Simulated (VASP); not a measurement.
# Si (Fd-3m) in VASP: a series of runs, part 2 of 2

VASP 6.6.1. Earlier steps stand in the parts before.

## (4) Single point, LDA

The input, INCAR:

```
  ALGO = Normal
  EDIFF = 1E-6
  ENCUT = 500
  GGA_COMPAT = False
  ISIF = 2
  ISMEAR = 0
  LASPH = True
  LCHARG = True
  LELF = True
  LREAL = False
  LVHAR = True
  LWAVE = False
  NBANDS = 11
  NELM = 120
  PREC = Accurate
  SIGMA = 0.01
```

The input, KPOINTS:

```
k-points
0
Gamma
  4 4 4
```

The input, POSCAR:

```
Si
1.0
    0.0000000000      2.7221188962      2.7221188962
    2.7221188962      0.0000000000      2.7221188962
    2.7221188962      2.7221188962      0.0000000000
Si
2
Direct
    0.0000000000      0.0000000000      0.0000000000
    0.2500000000      0.2500000000      0.2500000000
```

Potentials or basis: VASP PAW LDA potentials, release 64 (Si).

Run with:

```bash
$ cat potpaw_LDA.64/Si/POTCAR > POTCAR
$ mpirun -np 1 vasp_std > vasp.out
```

OUTCAR:

```text
EDIFF = 1E-6
   ENCUT = 500
   ISIF = 2
   ISMEAR = 0
   LASPH = True
   LREAL = False
   NELM = 120
   PREC = Accurate

 ion  position               nearest neighbor table
   1  0.000  0.000  0.000-   2 2.36   2 2.36   2 2.36   2 2.36
   2  0.250  0.250  0.250-   1 2.36   1 2.36   1 2.36   1 2.36

  LATTYP: Found a face centered cubic cell.
 ALAT       =     5.4442377924

  Lattice vectors:

 A1 = (   0.0000000000,   2.7221188962,   2.7221188962)
[... 280 lines left out ...]

------------------------ aborting loop because EDIFF is reached ----------------------------------------

  FORCE on cell =-STRESS in cart. coord.  units (eV):
  Direction    XX          YY          ZZ          XY          YZ          ZX
  --------------------------------------------------------------------------------------
  -------------------------------------------------------------------------------------
  Total       -0.3864067     -0.3864067     -0.3864067      0.0000000      0.0000000     -0.0000000
  in kB      -15.3463099    -15.3463099    -15.3463099      0.0000000      0.0000000     -0.0000000
  external PRESSURE =     -15.3463099 kB  Pullay stress =       0.0000000 kB

 VOLUME and BASIS-vectors are now :
 -----------------------------------------------------------------------------
  energy-cutoff  :      500.00
  volume of cell :       40.34
      direct lattice vectors                 reciprocal lattice vectors
     0.000000000  2.722118896  2.722118896    -0.183680441  0.183680441  0.183680441
     2.722118896  0.000000000  2.722118896     0.183680441 -0.183680441  0.183680441
     2.722118896  2.722118896  0.000000000     0.183680441  0.183680441 -0.183680441

 POSITION                                       TOTAL-FORCE (eV/Angst)
 -----------------------------------------------------------------------------------
      0.00000      0.00000      0.00000        -0.000000     -0.000000     -0.000000
      1.36106      1.36106      1.36106         0.000000      0.000000      0.000000
 -----------------------------------------------------------------------------------
    total drift:                                0.000000      0.000000     -0.000000

  FREE ENERGIE OF THE ION-ELECTRON SYSTEM (eV)
  ---------------------------------------------------
  free  energy   TOTEN  =       -11.7169260009 eV

  energy  without entropy=      -11.7169260009  energy(sigma->0) =      -11.71692600
```

stdout:

```text
POSCAR found type information on POSCAR Si
 POSCAR found :  1 types and       2 ions
 scaLAPACK will be used
 LDA part: xc-table for (Slater(with rela. corr.)+CA(PZ))
 , standard interpolation
 POSCAR, INCAR and KPOINTS ok, starting setup
 FFT: planning ... GRIDC
 FFT: planning ... GRID_SOFT
 FFT: planning ... GRID
 WAVECAR not read
 entering main loop
```

Run time: 3.5 s. Hardware: 1 thread of Intel Xeon Platinum 8375C at 2.90GHz (Ice Lake), shared host; peak memory 0.13 GiB.

Results:

| Property | Result |
| --- | --- |
| Free energy | -11.7169 eV |
| Pressure | -1.5 GPa |
| Band gap on the k mesh | 0.59 eV, indirect (least direct gap 2.50 eV) |

Levels at points of the mesh, in eV from the valence-band top:
| k point | band 1 | band 2 | band 3 | band 4 | band 5 | band 6 | band 7 | band 8 |
| --- | --- | --- | --- | --- | --- | --- | --- | --- |
| (0.00, 0.00, 0.00) | -11.92 | 0.00 | 0.00 | 0.00 | 2.50 | 2.50 | 2.50 | 3.12 |
| (0.50, 0.00, 0.00) | -9.59 | -6.97 | -1.19 | -1.19 | 1.39 | 3.27 | 3.27 | 7.46 |
| (0.50, 0.50, 0.00) | -7.80 | -7.80 | -2.85 | -2.85 | 0.59 | 0.59 | 9.90 | 9.90 |

Caveat: the k points lie up to 0.50 Å⁻¹ apart. A k mesh can miss the band edges.

## (5) Single point, r2SCAN

POSCAR is that of step 4.

The input, INCAR.step1:

```
SYSTEM = Si
ALGO     = Normal         ! electronic algorithm
EDIFF    = 1E-5           ! SCF threshold, eV
ENCUT    = 550            ! plane-wave cutoff, eV
GGA      = PE             ! functional
GGA_COMPAT= .FALSE.      
ISMEAR   = 0              ! smearing method
LASPH    = .TRUE.         ! aspherical terms in the spheres
LCHARG   = .FALSE.        ! write CHGCAR
LREAL    = .FALSE.        ! projectors in reciprocal space
LWAVE    = .TRUE.         ! write WAVECAR
NBANDS   = 11             ! bands
NELM     = 120            ! most SCF steps
PREC     = Accurate       ! precision mode
SIGMA    = 0.01           ! smearing width, eV
```

The input, INCAR.step2:

```
SYSTEM = Si
ALGO     = Normal         ! electronic algorithm
EDIFF    = 1E-6           ! SCF threshold, eV
ENCUT    = 550            ! plane-wave cutoff, eV
GGA_COMPAT= .FALSE.      
ISIF     = 2              ! what is computed and relaxed
ISMEAR   = 0              ! smearing method
ISTART   = 1            
LASPH    = .TRUE.         ! aspherical terms in the spheres
LCHARG   = .TRUE.         ! write CHGCAR
LELF     = .TRUE.         ! ELF
LMIXTAU  = .TRUE.       
LREAL    = .FALSE.        ! projectors in reciprocal space
LVHAR    = .TRUE.       
LWAVE    = .FALSE.        ! write WAVECAR
METAGGA  = R2SCAN         ! meta-GGA
NBANDS   = 11             ! bands
NELM     = 120            ! most SCF steps
PREC     = Accurate       ! precision mode
SIGMA    = 0.01           ! smearing width, eV
```

The input, KPOINTS:

```
k-points
0
G
  4 4 4
  0 0 0
```

Potentials or basis: VASP PAW PBE potentials, release 64 (Si).

Run with:

```bash
$ cat potpaw_PBE.64/Si/POTCAR > POTCAR
$ cp INCAR.step1 INCAR
$ mpirun -np 1 vasp_std > vasp.out
$ cp INCAR.step2 INCAR
$ mpirun -np 1 vasp_std > vasp.out
```

It took 18 s on 1 thread of Intel Xeon Platinum 8375C at 2.90GHz (Ice Lake), shared host; peak memory 0.16 GiB.

Results (log left out):

```yaml
Free_energy: -17.3720 eV
Pressure: 0.4 GPa
Band_gap_on_the_k_mesh: 0.92 eV, indirect (least direct gap 2.75 eV)
```

Levels at points of the mesh, in eV from the valence-band top:
```csv
k point,band 1,band 2,band 3,band 4,band 5,band 6,band 7,band 8,band 9
"(0.00, 0.00, 0.00)",-12.47,0.00,0.00,0.00,2.75,2.75,2.75,3.90,8.10
"(0.50, 0.00, 0.00)",-10.04,-7.24,-1.27,-1.27,1.85,3.58,3.58,8.30,11.13
"(0.50, 0.50, 0.00)",-8.13,-8.13,-3.00,-3.00,0.92,0.92,10.81,10.81,11.59
```

Caveat: the k points lie up to 0.50 Å⁻¹ apart; the PAW data sets were made with another functional, which shifts forces and pressure a little. A k mesh can miss the band edges.

## (6) Overview

| level | potentials or basis | cutoff (eV) | gap on the mesh (eV) | pressure (GPa) |
| --- | --- | --- | --- | --- |
| PBE | VASP PAW PBE potentials, release 64 (Si) | 500 | 0.71 | 1.8 |
| LDA | VASP PAW LDA potentials, release 64 (Si) | 500 | 0.59 | -1.5 |
| r2SCAN | VASP PAW PBE potentials, release 64 (Si) | 550 | 0.92 | 0.4 |

Alike in all rows: task single point; no spin polarisation; cell as given; k mesh 4 × 4 × 4; smearing gaussian 0.01 eV.

Caveats: all runs use coarse meshes; the PAW data sets were made with another functional, which shifts forces and pressure a little (some runs).

Absolute energies hang on the potentials; compare differences alone.
